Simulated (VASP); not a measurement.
Set up this calculation in VASP 6.6.1, as the native input.

```
Task                   : single point
Functional             : r2SCAN
Potentials or basis    : VASP PAW PBE potentials, release 64 (Tl_d, Sb, Mn_pv)
Cutoff                 : 520 eV
k mesh                 : 3 × 3 × 3
Occupations            : fermi-dirac, width 0.0825 eV
Spin                   : no spin polarisation
Dipole correction      : no
Further INCAR settings : ALGO = Normal; EDIFF = 1e-06; NBANDS = 60
```

Crystal: MnTl2Sb2.

```
CELL_PARAMETERS angstrom
0.00000 0.00000 6.37438
7.11013 0.00000 0.00000
3.55506 6.78511 -3.18719
ATOMIC_POSITIONS crystal
Tl 0.14641 0.18569 0.29282
Tl 0.85359 0.81431 0.70718
Tl 0.35359 0.47851 0.70718
Tl 0.64641 0.52149 0.29282
Sb 0.89905 0.28505 0.79810
Sb 0.10095 0.71495 0.20190
Sb 0.60095 0.08315 0.20190
Sb 0.39905 0.91685 0.79810
Mn 0.25000 0.00000 0.00000
Mn 0.75000 0.00000 0.00000
```

One way to write it, as run:

POSCAR

```
MnTl2Sb2
1.0
    0.0000000000      0.0000000000      6.3743820000
    7.1101280000      0.0000000000      0.0000000000
    3.5550640000      6.7851140000     -3.1871910000
Tl Sb Mn
4 4 2
Direct
    0.1464100000      0.1856900000      0.2928200000
    0.8535900000      0.8143100000      0.7071800000
    0.3535900000      0.4785100000      0.7071800000
    0.6464100000      0.5214900000      0.2928200000
    0.8990500000      0.2850500000      0.7981000000
    0.1009500000      0.7149500000      0.2019000000
    0.6009500000      0.0831500000      0.2019000000
    0.3990500000      0.9168500000      0.7981000000
    0.2500000000      0.0000000000      0.0000000000
    0.7500000000      0.0000000000      0.0000000000
```

INCAR.step1

```
ALGO = Normal
EDIFF = 1E-4
ENCUT = 520
GGA = PE
ISMEAR = -1
LASPH = True
LCHARG = False
LREAL = False
LWAVE = True
NBANDS = 60
NELM = 80
PREC = Accurate
SIGMA = 0.0825
```

INCAR.step2

```
ALGO = Normal
EDIFF = 1E-6
ENCUT = 520
ISIF = 2
ISMEAR = -1
ISTART = 1
LASPH = True
LCHARG = False
LMIXTAU = True
LREAL = False
LWAVE = False
METAGGA = R2SCAN
NBANDS = 60
NELM = 80
PREC = Accurate
SIGMA = 0.0825
```

KPOINTS

```
k-points
0
Gamma
  3 3 3
```

Potentials or basis: VASP PAW PBE potentials, release 64 (Tl_d, Sb, Mn_pv).

Launch:

```console
$ cat potpaw_PBE.64/Tl_d/POTCAR potpaw_PBE.64/Sb/POTCAR potpaw_PBE.64/Mn_pv/POTCAR > POTCAR
$ cp INCAR.step1 INCAR
$ mpirun -np 1 vasp_std > vasp.out
$ cp INCAR.step2 INCAR
$ mpirun -np 1 vasp_std > vasp.out
```

It gave:

The pressure is -0.6 GPa and the largest force is 0.330 eV/Å. The band gap on the k mesh is zero (bands 49 and 50 overlap by 0.53 eV).

Caveat: the k points lie up to 0.36 Å⁻¹ apart, too coarse for converged energies and pressures of a metal; the PAW data sets were made with another functional, which shifts forces and pressure a little; spin-orbit coupling is left out, which moves the levels of the heavy elements; the run has no spin polarisation.

It took 5.7 min on 1 thread of Intel(R) Xeon(R) 6975P-C (Granite Rapids) (shared host), peak memory 0.49 GiB.
